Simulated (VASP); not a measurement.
Here is a VASP 6.6.1 calculation.

Contents of INCAR:

```
PREC     = Accurate       # precision mode
ENCUT    = 520            # plane-wave cutoff, eV
EDIFF    = 1E-6           # SCF threshold, eV
ISMEAR   = 0              # smearing method
SIGMA    = 0.1            # smearing width, eV
LREAL    = F              # projectors in reciprocal space
LASPH    = T              # aspherical terms in the spheres
NELM     = 80             # most SCF steps
ALGO     = Fast           # electronic algorithm
ISIF     = 2              # what is computed and relaxed
LWAVE    = F              # write WAVECAR
LCHARG   = F              # write CHGCAR
LDIPOL   = T            
IDIPOL   = 3            
DIPOL    = 0.5 0.5 0.495
GGA      = PS             # functional
NBANDS   = 36             # bands
```

Contents of KPOINTS:

```
Automatic mesh
0
Gamma
  12 12 1
```

Contents of POSCAR:

```
V4N
1.0
    2.5624431093      0.0000000000      0.0000000000
   -0.8541477031      2.4158945320      0.0000000000
    0.0000000000      0.0000000000     25.2766781127
V N
4 1
Direct
    0.5000000000      0.5000000000      0.3362783655
    0.0000000000      0.0000000000      0.4190513481
    0.5000000000      0.5000000000      0.4992195090
    0.0000000000      0.0000000000      0.5878259212
    0.5000000000      1.0000000000      0.6333892397
```

Potentials or basis: VASP PAW PBE potentials, release 64 (V_sv, N).

Command:

```bash
$ cat potpaw_PBE.64/V_sv/POTCAR potpaw_PBE.64/N/POTCAR > POTCAR
$ mpirun -np 1 vasp_std > vasp.out
```

Q: What does it give for the largest force?

A: 0.335 eV/Å.

Q: What does it give for the band gap on the k mesh?

A: Zero (an odd number of electrons rules out a gap without spin polarisation).

Forces on the atoms (eV/Å):
```
V    0.000  0.000  0.316
V    0.000  0.000 -0.335
V    0.000  0.000 -0.008
V    0.000  0.000 -0.110
N    0.000  0.000  0.137
```

Caveat: the PAW data sets were made with another functional, which shifts forces and pressure a little; the run has no spin polarisation. With open d or f shells a metallic result of PBEsol can be an artefact of self-interaction; +U or a hybrid may open a gap.

Cost: the PBEsol single point behind this (5 atoms in its input) took 7.7 min (wall time) on one MPI rank of Intel Xeon 6975P-C (Granite Rapids). The host was shared with other jobs.
